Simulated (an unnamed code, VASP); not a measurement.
SiC: VASP beside the unnamed code

INCAR

```
SYSTEM = SiC
PREC = Accurate ; ENCUT = 520
EDIFF = 1E-7 ; ISMEAR = 0
SIGMA = 0.05 ; LREAL = Auto
LASPH = .TRUE. ; NELM = 100
ALGO = Normal ; ISIF = 2
LWAVE = .FALSE. ; LCHARG = .FALSE.
GGA = PE ; NBANDS = 46
```

File KPOINTS:

```
regular mesh
0
G
  9 5 3
  0 0 0
```

Contents of POSCAR:

```
SiC
1.0
    1.5458832036     -2.6775482513      0.0000000000
    0.0000000000      0.0000000000     -5.0740211774
    9.1453954114      5.2800965025      0.0000000000
Si C
8 8
Direct
    0.5000000000      0.9954364687      0.8451702382
    0.0000000000      0.9954364687      0.0845170238
    0.5000000000      0.9954364687      0.3380680952
    0.0000000000      0.9954364687      0.5916191667
    0.0000000000      0.4954364687      0.9296872621
    0.5000000000      0.4954364687      0.1690340477
    0.0000000000      0.4954364687      0.4225851191
    0.5000000000      0.4954364687      0.6761361906
    0.5000000000      0.6195635313      0.8451702382
    0.0000000000      0.6195635313      0.0845170238
    0.5000000000      0.6195635313      0.3380680952
    0.0000000000      0.6195635313      0.5916191667
    0.0000000000      0.1195635313      0.9296872621
    0.5000000000      0.1195635313      0.1690340477
    0.0000000000      0.1195635313      0.4225851191
    0.5000000000      0.1195635313      0.6761361906
```

Input for the unnamed code:

```yaml
crystal:
  lattice:
    - [1.5458832036, -2.6775482513, 0.0]
    - [0.0, 0.0, -5.0740211774]
    - [9.1453954114, 5.2800965025, 0.0]
  atoms:
    - { symbol: Si, position: [0.5, 0.9954364687, 0.8451702382] }
    - { symbol: Si, position: [0.0, 0.9954364687, 0.0845170238] }
    - { symbol: Si, position: [0.5, 0.9954364687, 0.3380680952] }
    - { symbol: Si, position: [0.0, 0.9954364687, 0.5916191667] }
    - { symbol: Si, position: [0.0, 0.4954364687, 0.9296872621] }
    - { symbol: Si, position: [0.5, 0.4954364687, 0.1690340477] }
    - { symbol: Si, position: [0.0, 0.4954364687, 0.4225851191] }
    - { symbol: Si, position: [0.5, 0.4954364687, 0.6761361906] }
    - { symbol: C, position: [0.5, 0.6195635313, 0.8451702382] }
    - { symbol: C, position: [0.0, 0.6195635313, 0.0845170238] }
    - { symbol: C, position: [0.5, 0.6195635313, 0.3380680952] }
    - { symbol: C, position: [0.0, 0.6195635313, 0.5916191667] }
    - { symbol: C, position: [0.0, 0.1195635313, 0.9296872621] }
    - { symbol: C, position: [0.5, 0.1195635313, 0.1690340477] }
    - { symbol: C, position: [0.0, 0.1195635313, 0.4225851191] }
    - { symbol: C, position: [0.5, 0.1195635313, 0.6761361906] }
basis:
  ecutwfc: 420
kpoints:
  mp_grid: { grid: [9, 5, 3] }
hamiltonian:
  xc: pbe
scf:
  occupations: { method: gaussian, width: 0.05 }
output:
  forces: true
  stress: true
  eigenvalues: true
```

Alike in both runs: task single point; functional PBE; k mesh 9 × 5 × 3; occupations gaussian, width 0.05 eV; no spin polarisation.

|  | VASP | unnamed code |
| --- | --- | --- |
| version | VASP 6.6.1 | unnamed code |
| potentials or method | VASP PAW PBE potentials, release 64 (Si, C) | scalar-relativistic, plane waves, PAW |
| plane-wave cutoff (eV) | 520 | 420 |
| valence electrons in the cell | 64 | 64 |

The unnamed code gave:

* gap on the k mesh at the Fermi level (eV): 2.24
* least direct gap on the mesh (eV): 2.64
* pressure (GPa): 3.9
* traceless stress, the component that is largest in VASP (GPa): 4.34
* rms of the force components (eV/Å): 0.750

Problem. Which values does VASP return?

Solution. gap on the k mesh at the Fermi level (eV): 2.24; least direct gap on the mesh (eV): 2.63; pressure (GPa): 3.9; traceless stress, the component that is largest in VASP (GPa): 4.37; rms of the force components (eV/Å): 0.749.

Atom by atom the forces differ by 0.003 eV/Å (rms over components). The functional is the same, so the differences come from potentials, cutoffs and numerics.

How long it took:

|  | VASP | unnamed code |
| --- | --- | --- |
| wall time | not given | 6.6 s |
| run on | 1 core | 2 threads |
| processor | Intel Xeon 6975P-C (Granite Rapids) | Intel Xeon 6975P-C (Granite Rapids) |
| launch command | `mpirun -np 1 vasp_std > vasp.out` | `dft run input.yaml --threads 2 --pin off --max-ram 5120MiB --backend cpu --events-out ev --progress --plain --runs-dir out` |

Each time is that of a single run on a shared host, so it is rough. A time includes anything else that the run computed. The unnamed code was a development build. These times show the scale of the cost.
